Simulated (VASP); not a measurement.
A run of VASP 6.6.1:

File INCAR:

```
SYSTEM = HfGe3
ALGO = Normal ; EDIFF = 1E-6
ENCUT = 520 ; GGA = PE
ISIF = 2 ; ISMEAR = 0
LASPH = .True. ; LCHARG = .False.
LREAL = .False. ; LWAVE = .False.
NBANDS = 34 ; NELM = 80
PREC = Accurate ; SIGMA = 0.1
```

The input KPOINTS:

```
k-points
0
Gamma
  4 4 4
  0 0 0
```

POSCAR

```
HfGe3
1.0
    4.1435409588      0.0000000000      0.0000000000
    0.0000000000      4.1435409588      0.0000000000
    0.0000000000      0.0000000000      4.1435409588
Hf Ge
1 3
Direct
    0.0000000000      0.0000000000      0.0000000000
    0.0000000000      0.5000000000      0.5000000000
    0.5000000000      0.0000000000      0.5000000000
    0.5000000000      0.5000000000      0.0000000000
```

Potentials or basis: VASP PAW PBE potentials, release 64 (Hf_pv, Ge_d).

Run with:

```sh
$ cat potpaw_PBE.64/Hf_pv/POTCAR potpaw_PBE.64/Ge_d/POTCAR > POTCAR
$ mpirun -np 1 vasp_std > vasp.out
```

Hardware: 1 thread of Oxide Virtual Turin-like Processor (shared host).

**Question.** Estimate the wall time of this run.

**Answer.** Run time: 42 s on 1 thread of Oxide Virtual Turin-like Processor, on a shared host, peak memory 0.14 GiB. Counts: scf iterations 14, k points 10.
